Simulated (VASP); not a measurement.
Ca, 1 atom in the cell. The structure is cubic, space group Im-3m (No. 229). The conventional cell has a = 4.384 Å, b = 4.384 Å, c = 4.384 Å, α = 90.00°, β = 90.00°, γ = 90.00°. Within 5.0 Å of Ca (site symmetry m-3m) lie 14 Ca at 3.80 to 4.38 Å. This isn't the form of Ca at room conditions, which is fcc.

* Program: VASP 6.6.1
* Task: relaxation of cell and atoms
* Functional: r2SCAN
* Potentials or basis: VASP PAW PBE potentials, release 64 (Ca_sv)
* Cutoff: 600 eV
* k mesh: 8 × 8 × 8
* Occupations: fermi-dirac, width 0.02 eV
* Spin: no spin polarisation
* Dipole correction: no
* Further INCAR settings: ALGO = Normal; EDIFF = 1e-06; IBRION = 2; EDIFFG = -0.005; NSW = 80; ISIF = 3

Potentials or basis: VASP PAW PBE potentials, release 64 (Ca_sv).

Launch:

```sh
$ cat potpaw_PBE.64/Ca_sv/POTCAR > POTCAR
$ cp INCAR.step1 INCAR
$ mpirun -np 1 vasp_std > vasp.out
$ cp INCAR.step2 INCAR
$ mpirun -np 1 vasp_std > vasp.out
```

Hardware: 1 thread of Intel(R) Xeon(R) Platinum 8488C (Sapphire Rapids), on a shared host.

Problem. How long does it take, and how much memory?

Solution. Run time: 91 s on 1 thread of Intel(R) Xeon(R) Platinum 8488C (Sapphire Rapids) (shared host), peak memory 0.18 GiB. Counts: k points 29, ion steps 3.
